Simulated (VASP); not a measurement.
**Cr: single point with PBEsol**

Crystal: Cr.

```
CELL_PARAMETERS angstrom
2.47264 0.00000 0.00000
-1.23632 2.14137 0.00000
0.00000 0.00000 12.99423
ATOMIC_POSITIONS crystal
Cr 0.00000 0.00000 0.00000
Cr 0.33333 0.66667 0.16714
Cr 0.66667 0.33333 0.33286
Cr 0.00000 0.00000 0.50000
Cr 0.66667 0.33333 0.66714
Cr 0.33333 0.66667 0.83286
```

```json
{
 "Program": "VASP 6.6.1",
 "Task": "single point",
 "Functional": "PBEsol",
 "Potentials or basis": "VASP PAW PBE potentials, release 64 (Cr_pv)",
 "Cutoff": "520 eV",
 "k mesh": "21 × 21 × 4",
 "Occupations": "gaussian, width 0.1 eV",
 "Spin": "no spin polarisation",
 "Dipole correction": "no",
 "Further INCAR settings": "ALGO = Fast; EDIFF = 1e-07; NBANDS = 45"
}
```

| Property | Result |
| --- | --- |
| Pressure | -0.5 GPa |
| Band gap on the k mesh | zero (band 36 reaches 11.34 eV, above the bottom of band 37 at 10.44 eV) |

Forces on the atoms (eV/Å):
```
Cr   0.000  0.000  0.000
Cr   0.000  0.000  0.002
Cr   0.000  0.000 -0.002
Cr   0.000  0.000  0.000
Cr   0.000  0.000  0.002
Cr   0.000  0.000 -0.002
```

Stress tensor (GPa, compression positive):
```
-0.54  0.00  0.00
 0.00 -0.54  0.00
 0.00  0.00 -0.44
```

Levels at points of the mesh, in eV from the Fermi level:
| k point | band 34 | band 35 | band 36 | band 37 | band 38 | band 39 |
| --- | --- | --- | --- | --- | --- | --- |
| (0.00, 0.00, 0.00) | -0.33 | -0.33 | -0.29 | -0.29 | -0.15 | -0.15 |
| (0.00, 0.00, 0.50) | -0.46 | -0.27 | -0.27 | -0.27 | -0.27 | -0.16 |

It took 12 min on 1 thread of Oxide Virtual Turin-like Processor, on a shared host, peak memory 0.37 GiB.

Caveat: the PAW data sets were made with another functional, which shifts forces and pressure a little; the run has no spin polarisation. Spin polarisation is off, so any magnetic state and its effect on volume and gap are missing.
